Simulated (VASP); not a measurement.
# ZrS (Imm2) in VASP: a series of runs

The runs below take ZrS through single point, with PBEsol.

Everything below comes from runs of VASP 6.6.1. Logs are shortened: lines on timing, memory, paths and dates and some standing lists are left out, and cuts for length are marked.

## 1. The cell of the first run

Symmetry: Imm2, No. 44, orthorhombic system. Conventional cell: a = 3.653 Å, b = 5.166 Å, c = 3.653 Å, α = 90.00°, β = 90.00°, γ = 90.00°. Within 3.2 Å of Zr (site symmetry mm2) lie 6 S at 2.43 to 2.75 Å. Within 3.2 Å of S (site symmetry mm2) lie 6 Zr at 2.43 to 2.75 Å.

## 2. Single point, PBEsol (all Zr atoms moved +0.225 Å, as atom 1 along Cartesian [1 -1 0])

INCAR

```
ALGO = Normal ; EDIFF = 1E-6
ENCUT = 520 ; GGA = PS
ISIF = 2 ; ISMEAR = 0
LASPH = True ; LCHARG = False
LREAL = False ; LWAVE = False
NBANDS = 16 ; NELM = 100
PREC = Accurate ; SIGMA = 0.15
```

KPOINTS

```
k-points
0
Gamma
  20 20 20
```

POSCAR

```
ZrS
1.0
    0.0000000000      2.5830753500      2.5830753500
    2.5830753500      0.0000000000      2.5830753500
    2.5830753500      2.5830753500      0.0000000000
Zr S
1 1
Direct
   -0.0615928706      0.0615928706      0.0000000000
    0.5000000000      0.5000000000      0.5000000000
```

Potentials or basis: VASP PAW PBE potentials, release 64 (Zr_sv, S).

On the command line:

```bash
$ cat potpaw_PBE.64/Zr_sv/POTCAR potpaw_PBE.64/S/POTCAR > POTCAR
$ mpirun -np 1 vasp_std > vasp.out
```

OUTCAR:

```text
EDIFF = 1E-6
   ENCUT = 520
   GGA = PS
   ISIF = 2
   ISMEAR = 0
   LASPH = True
   LREAL = False
   NELM = 100
   PREC = Accurate

 ion  position               nearest neighbor table
   1  0.938  0.062  0.000-   2 2.43   2 2.43   2 2.59   2 2.59   2 2.75   2 2.75
   2  0.500  0.500  0.500-   1 2.43   1 2.43   1 2.59   1 2.59   1 2.75   1 2.75

  LATTYP: Found a face centered cubic cell.
 ALAT       =     5.1661507000

  Lattice vectors:

 A1 = (   0.0000000000,   2.5830753500,   2.5830753500)
 A2 = (   2.5830753500,   0.0000000000,   2.5830753500)
 A3 = (   2.5830753500,   2.5830753500,   0.0000000000)

Analysis of symmetry for initial positions (statically):
=====================================================================
 Subroutine PRICEL returns:
 Original cell was already a primitive cell.

 Routine SETGRP: Setting up the symmetry group for a
 face centered cubic supercell.

 Subroutine GETGRP returns: Found  4 space group operations
 (whereof  4 operations were pure point group operations)
 out of a pool of 48 trial point group operations.

The static configuration has the point symmetry C_2v.

Analysis of symmetry for dynamics (positions and initial velocities):
=====================================================================
 Subroutine PRICEL returns:
 Original cell was already a primitive cell.

 Routine SETGRP: Setting up the symmetry group for a
 face centered cubic supercell.

 Subroutine GETGRP returns: Found  4 space group operations
 (whereof  4 operations were pure point group operations)
 out of a pool of 48 trial point group operations.

The dynamic configuration has the point symmetry C_2v.

 Subroutine INISYM returns: Found  4 space group operations
 (whereof  4 operations are pure point group operations),
 and found     1 'primitive' translations

----------------------------------------------------------------------------------------

                                     Primitive cell

  volume of cell :      34.4700

  direct lattice vectors                    reciprocal lattice vectors
     0.000000000  2.583075350  2.583075350    -0.193567718  0.193567718  0.193567718
     2.583075350  0.000000000  2.583075350     0.193567718 -0.193567718  0.193567718
     2.583075350  2.583075350  0.000000000     0.193567718  0.193567718 -0.193567718

  length of vectors
     3.653020193  3.653020193  3.653020193     0.335269122  0.335269122  0.335269122

  position of ions in fractional coordinates (direct lattice)
[... 79 lines left out ...]
   EDIFF  = 0.1E-05   stopping-criterion for ELM
   LREAL  =      F    real-space projection
   EDIFFG = 0.1E-04   stopping-criterion for IOM
   NSW    =      0    number of steps for IOM
   IBRION =     -1    ionic relax: 0-MD 1-quasi-New 2-CG
   NFREE  =      0    steps in history (QN), initial steepest desc. (CG)
   ISIF   =      2    stress and relaxation
   ISYM   =      2    0-nonsym 1-usesym 2-fastsym
   POTIM  = 0.5000    time-step for ionic-motion
   TEBEG  =    0.0;   TEEND  =   0.0 temperature during run
   PSTRESS=    0.0 pullay stress
   NELECT =      18.0000    total number of electrons
   NUPDOWN=      -1.0000    fix difference up-down
   EMIN   =  10.00;   EMAX   =-10.00  energy-range for DOS
   EFERMI =   0.00;   METHOD = LEGACY
   ISMEAR =     0;   SIGMA  =   0.15  broadening in eV -4-tet -1-fermi 0-gaus
   EFERMI_NEDOS =   21; number of points for ismear=-14 and -15
   IALGO  =     38    algorithm
   IMIX   =      4    mixing-type and parameters
     AMIX     =   0.40;   BMIX     =  1.00
     AMIX_MAG =   1.60;   BMIX_MAG =  1.00
  volume/ion in A,a.u.               =      17.23       116.31
  Fermi-wavevector in a.u.,A,eV,Ry     =   1.318313  2.491251 23.646240  1.737950
  Thomas-Fermi vector in A             =   2.448292
   LORBIT       =      0    0 simple, 1 ext, 2 COOP (PROOUT), +10 PAW based schemes
   GGA     = PS    functional components
   LHFCALC =     F    Hartree Fock is set to
   AEXX    =    0.0000 exact exchange contribution
   IVDW    =     0    specifies the selected vdW correction
   LEPSILON=     F    determine dielectric tensor
   LRPA    =     F    only Hartree local field effects (RPA)
 non-spin polarized calculation
 Gauss-broadening in eV      SIGMA  =   0.15
  energy-cutoff  :      520.00
  volume of cell :       34.47
 maximum number of plane-waves:       950
   NGX = 13   NGY = 13   NGZ = 13

 number of electron      17.9999999 magnetization

 Free energy of the ion-electron system (eV)
  ---------------------------------------------------
  ext. energy  EPLUGINS =         0.00000000
  ---------------------------------------------------
  free energy    TOTEN  =       -16.35437455 eV

  energy without entropy =      -16.34055115  energy(sigma->0) =      -16.34746285

 E-fermi :  11.1128     XC(G=0): -11.6772

 val. band max:       11.1121446701   @ k =  -0.3000   0.2500   0.1000
 cond. band min:      11.1133890378   @ k =   0.3000   0.1000  -0.3500
 fundamental gap:      0.0012443678
 Fermi energy:        11.1127574723

 k-point     1 :       0.0000    0.0000    0.0000
  band No.  band energies     occupation
      1     -38.5279      2.00000
      2     -16.5611      2.00000
      3     -16.5496      2.00000
      4     -16.5253      2.00000
      5      -4.8215      2.00000
      6       7.1992      2.00000
[... 433 lines left out ...]
      3     -16.5684      2.00000
      4     -16.5397      2.00000
      5      -4.6961      2.00000
      6       6.4307      2.00000
[... 8 lines left out ...]
     15      18.4583      0.00000
     16      23.1234      0.00000

 [... further k-points ...]

------------------------ aborting loop because EDIFF is reached ----------------------------------------

  FORCE on cell =-STRESS in cart. coord.  units (eV):
  Direction    XX          YY          ZZ          XY          YZ          ZX
  --------------------------------------------------------------------------------------
  -------------------------------------------------------------------------------------
  Total        1.2698390      1.2698390     -0.1528675      0.3020540      0.0000000      0.0000000
  in kB       59.0225588     59.0225588     -7.1053348     14.0395749      0.0000000      0.0000000
  external PRESSURE =      36.9799276 kB  Pullay stress =       0.0000000 kB

 VOLUME and BASIS-vectors are now :
 -----------------------------------------------------------------------------
  energy-cutoff  :      520.00
  volume of cell :       34.47
      direct lattice vectors                 reciprocal lattice vectors
     0.000000000  2.583075350  2.583075350    -0.193567718  0.193567718  0.193567718
     2.583075350  0.000000000  2.583075350     0.193567718 -0.193567718  0.193567718
     2.583075350  2.583075350  0.000000000     0.193567718  0.193567718 -0.193567718

 POSITION                                       TOTAL-FORCE (eV/Angst)
 -----------------------------------------------------------------------------------
      0.15910      2.42398      2.58308        -1.123954      1.123954      0.000000
      2.58308      2.58308      2.58308         1.123954     -1.123954      0.000000
 -----------------------------------------------------------------------------------
    total drift:                               -0.000207      0.000207      0.000000

  FREE ENERGIE OF THE ION-ELECTRON SYSTEM (eV)
  ---------------------------------------------------
  free  energy   TOTEN  =       -16.3543745487 eV

  energy  without entropy=      -16.3405511478  energy(sigma->0) =      -16.34746285
```

OSZICAR:

```text
N       E                     dE             d eps       ncg     rms          rms(c)
DAV:   1     0.112802286644E+03    0.11280E+03   -0.91473E+03 37344   0.108E+03
DAV:   2    -0.112802824507E+02   -0.12408E+03   -0.11986E+03 48312   0.284E+02
DAV:   3    -0.171973324243E+02   -0.59170E+01   -0.58732E+01 66264   0.495E+01
DAV:   4    -0.172412631740E+02   -0.43931E-01   -0.43914E-01 44784   0.475E+00
DAV:   5    -0.172420345424E+02   -0.77137E-03   -0.77135E-03 53456   0.454E-01    0.179E+01
DAV:   6    -0.163956393956E+02    0.84640E+00   -0.17673E+00 47792   0.958E+00    0.827E+00
DAV:   7    -0.163594774980E+02    0.36162E-01   -0.20111E-01 55472   0.297E+00    0.310E+00
DAV:   8    -0.163548063334E+02    0.46712E-02   -0.26536E-02 43528   0.113E+00    0.348E-01
DAV:   9    -0.163543613211E+02    0.44501E-03   -0.22045E-03 48288   0.310E-01    0.181E-01
DAV:  10    -0.163543764690E+02   -0.15148E-04   -0.33514E-04 46024   0.174E-01    0.543E-02
DAV:  11    -0.163543749171E+02    0.15519E-05   -0.18837E-05 48616   0.379E-02    0.279E-02
DAV:  12    -0.163543745487E+02    0.36841E-06   -0.92274E-07 33152   0.768E-03
   1 F= -.16354375E+02 E0= -.16347463E+02  d E =-.138234E-01
```

It took 8.5 min on 1 thread of Intel Xeon Platinum 8488C (Sapphire Rapids), shared host; peak memory 0.68 GiB.

What came out:

```yaml
Free_energy: -16.3544 eV
Pressure: 3.7 GPa
Largest_force: 1.590 eV/Å
Band_gap_on_the_k_mesh: zero (bands 9 and 10 overlap by 2.67 eV)
```

Forces in eV/Å, atoms in the order of the input:
```
Zr  -1.124  1.124  0.000
S    1.124 -1.124  0.000
```

Stress tensor (GPa, compression positive):
```
 5.90  1.40  0.00
 1.40  5.90  0.00
 0.00  0.00 -0.71
```

Caveat: the cell differs from its parent crystal (all Zr atoms moved +0.225 Å, as atom 1 along Cartesian [1 -1 0]); the stress differs along the axes, from -1 to 6 GPa; the PAW data sets were made with another functional, which shifts forces and pressure a little.

## 3. Single point, PBEsol (all Zr atoms moved -0.300 Å, as atom 1 along Cartesian [1 -1 0])

INCAR

```
SYSTEM = ZrS
PREC     = Accurate       ! precision mode
ENCUT    = 520            ! plane-wave cutoff, eV
EDIFF    = 1E-6           ! SCF threshold, eV
ISMEAR   = 0              ! smearing method
SIGMA    = 0.15           ! smearing width, eV
LREAL    = .False.        ! projectors in reciprocal space
LASPH    = .True.         ! aspherical terms in the spheres
NELM     = 100            ! most SCF steps
ALGO     = Normal         ! electronic algorithm
ISIF     = 2              ! what is computed and relaxed
LWAVE    = .False.        ! write WAVECAR
LCHARG   = .True.         ! write CHGCAR
GGA      = PS             ! functional
LELF     = .True.         ! ELF
LVHAR    = .True.       
NBANDS   = 16             ! bands
```

KPOINTS

```
Automatic mesh
0
Gamma
  20 20 20
  0 0 0
```

POSCAR: that of step 2 with these lines changed.

```diff
@@ -8,3 +8,3 @@
 Direct
-   -0.0615928706      0.0615928706      0.0000000000
+    0.0821238275     -0.0821238275      0.0000000000
     0.5000000000      0.5000000000      0.5000000000
```

Potentials or basis: VASP PAW PBE potentials, release 64 (Zr_sv, S).

On the command line:

```bash
$ cat potpaw_PBE.64/Zr_sv/POTCAR potpaw_PBE.64/S/POTCAR > POTCAR
$ mpirun -np 1 vasp_std > vasp.out
```

Run time: 6.5 min. Hardware: 1 thread of Intel Xeon Platinum 8488C (Sapphire Rapids), shared host; peak memory 0.68 GiB.

The run converged. Its results:

```
Free energy            : -16.2076 eV
Pressure               : 6.4 GPa
Largest force          : 2.341 eV/Å
Band gap on the k mesh : zero (bands 9 and 10 overlap by 2.51 eV)
```

Forces on the atoms (eV/Å):
```
Zr   1.655 -1.655  0.000
S   -1.655  1.655  0.000
```

Stress tensor (GPa, compression positive):
```
10.32  2.82  0.00
 2.82 10.32  0.00
 0.00  0.00 -1.47
```

Levels at points of the mesh, in eV from the Fermi level:
```
           k point  band 5  band 6  band 7  band 8  band 9  band 10  band 11  band 12  band 13  band 14
(0.00, 0.00, 0.00)  -15.86   -4.13   -4.02   -3.98   -1.37    -0.82    -0.42     0.07     0.37     2.20
(0.50, 0.00, 0.00)  -14.20   -8.07   -6.08   -5.97    1.43     1.55     1.88     2.44     5.41     5.91
(0.00, 0.00, 0.50)  -14.15   -8.07   -5.90   -5.70    1.06     1.35     2.00     2.01     4.99     5.12
(0.50, 0.50, 0.00)  -14.95   -6.20   -5.35   -4.54   -2.24     1.04     2.70     2.72     3.13     3.60
(0.00, 0.50, 0.50)  -14.93   -6.10   -5.03   -4.38   -2.75     0.94     2.48     2.68     2.92     3.64
```

Caveat: the cell differs from its parent crystal (all Zr atoms moved -0.300 Å, as atom 1 along Cartesian [1 -1 0]); the stress differs along the axes, from -1 to 10 GPa; the PAW data sets were made with another functional, which shifts forces and pressure a little.

[end of part 1 of 2]
